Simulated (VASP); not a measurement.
Here is a VASP 6.6.1 calculation.

Contents of INCAR:

```
PREC     = Accurate       # precision mode
ENCUT    = 520            # plane-wave cutoff, eV
EDIFF    = 1E-6           # SCF threshold, eV
ISMEAR   = -1             # smearing method
SIGMA    = 0.2809         # smearing width, eV
LREAL    = Auto         
LASPH    = T              # aspherical terms in the spheres
NELM     = 100            # most SCF steps
ALGO     = Normal         # electronic algorithm
ISIF     = 2              # what is computed and relaxed
LWAVE    = F              # write WAVECAR
LCHARG   = T              # write CHGCAR
GGA      = PE             # functional
LELF     = T              # ELF
LVHAR    = T            
NBANDS   = 119            # bands
ISYM     = 0
```

The input KPOINTS:

```
Automatic mesh
0
Gamma
  1 1 1
  0.25 0.25 0.25
```

File POSCAR:

```
Co14NiW5
1.0
    6.4067140000     -0.0639040000     -0.2633820000
   -0.0639040000      6.1558140000      0.0545630000
   -0.2633820000      0.0545630000      6.6380590000
Co W Ni
14 5 1
Direct
    0.7585726353      0.9394070444      0.4892287808
    0.6145664124      0.2063328848      0.6957716992
    0.2730927528      0.5222627411      0.8444445121
    0.3266610463      0.3541878381      0.2422977995
    0.5122548612      0.6094460218      0.5702908797
    0.5444748828      0.0727872050      0.1515610806
    0.2809655371      0.8115529321      0.1285105333
    1.0165200206      0.2687039528      0.9431691978
   -0.0379893113      0.5512794140      0.0622912271
    0.6798392027      0.4710158914      1.0040911611
    0.3529185491      1.0142500972      0.5117379742
    0.6261945899      0.7389560826      0.2185206131
    0.8317607006      0.5235161699      0.7240743392
    0.2938723849      0.1094391329      0.9263910383
    0.1137669716      0.6358674832      0.4138740459
    0.0443715337      0.8916736237      0.7785961642
    0.7039498554      0.8684101936      0.8962590805
    0.9535467788      0.9920682388      0.2146857746
    0.7625272662      0.3696543150      0.4164055348
    0.0461756710      0.2351819749      0.6052511143
```

Potentials or basis: VASP PAW PBE potentials, release 64 (Co, W_sv, Ni).

Command:

```console
$ cat potpaw_PBE.64/Co/POTCAR potpaw_PBE.64/W_sv/POTCAR potpaw_PBE.64/Ni/POTCAR > POTCAR
$ mpirun -np 1 vasp_std > vasp.out
```

Estimate the pressure.

6.5 GPa.

Predict the largest force.

8.413 eV/Å.

Stress tensor (GPa, compression positive):
```
 9.32 -1.53  0.66
-1.53  5.65  2.06
 0.66  2.06  4.49
```

Caveat: the k points lie up to 1.02 Å⁻¹ apart, too coarse for converged energies, forces and pressures; atoms lie so close that the PAW spheres overlap strongly, which falsifies energies and pressures; the atoms stand as in a frame of molecular dynamics; so wide a smearing shifts energies and pressures; spin-orbit coupling is left out, which moves the levels of the heavy elements; the run has no spin polarisation. Spin polarisation is off, so any magnetic state and its effect on volume and gap are missing.

The PBE single point behind this (20 atoms in its input) took 2.8 min on one MPI rank of Intel Xeon Platinum 8488C (Sapphire Rapids). The host was shared with other jobs, which can slow a run.
